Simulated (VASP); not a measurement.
Crystal: Cr.

```xyz
2
Lattice="2.8482 0.0000 0.0000 0.0000 2.8482 0.0000 0.0000 0.0000 2.8482" Properties=species:S:1:pos:R:3 pbc="T T T"
Cr    0.0000    0.0000    0.0000
Cr    1.4241    1.4241    1.4241
```

```yaml
Program: VASP 6.6.1
Task: relaxation of cell and atoms
Functional: PBE
Potentials_or_basis: VASP PAW PBE potentials, release 64 (Cr_pv)
Cutoff: 600 eV
k_mesh: 16 × 16 × 16
Occupations: gaussian, width 0.05 eV
Spin: collinear spin, antiferromagnetic start
Starting_moments: "[0.98, -0.98] μB"
```

At the start: pressure 3.6 GPa; volume 11.55 Å³/atom.

Question: Where does the relaxation end?

Answer: Over 3 steps the energy falls by 2.4 meV/atom and the volume is 11.77 Å³/atom (+1.9 %); space group Im-3m (No. 229, to 0.1 Å) before and after; moment 0.00 μB per cell.

The path:
```
step  energy change (eV)  largest force (eV/Å)  pressure (GPa)  volume (Å³)
   1              0.0000                0.0000            3.64        23.11
   2             -0.0001                0.0000           -3.29        23.99
   3             -0.0048                0.0000            0.08        23.54
```

Final structure:
```yaml
crystal:
  lattice:
    - [2.86609, 0.00000, 0.00000]
    - [0.00000, 2.86609, 0.00000]
    - [0.00000, 0.00000, 2.86609]
  atoms:
    - { symbol: Cr, position: [0.00000, 0.00000, 0.00000] }
    - { symbol: Cr, position: [0.50000, 0.50000, 0.50000] }
```

Caveat: the antiferromagnetic order is the one typed at the start, and another may lie lower.

Timing: the PBE cell relaxation behind this (2 atoms in its input) took 6.3 min of wall time on one MPI rank of Intel Xeon 8259CL. The command was `mpirun -np 1 vasp_std > vasp.out`. The host was shared, so the time is rough.
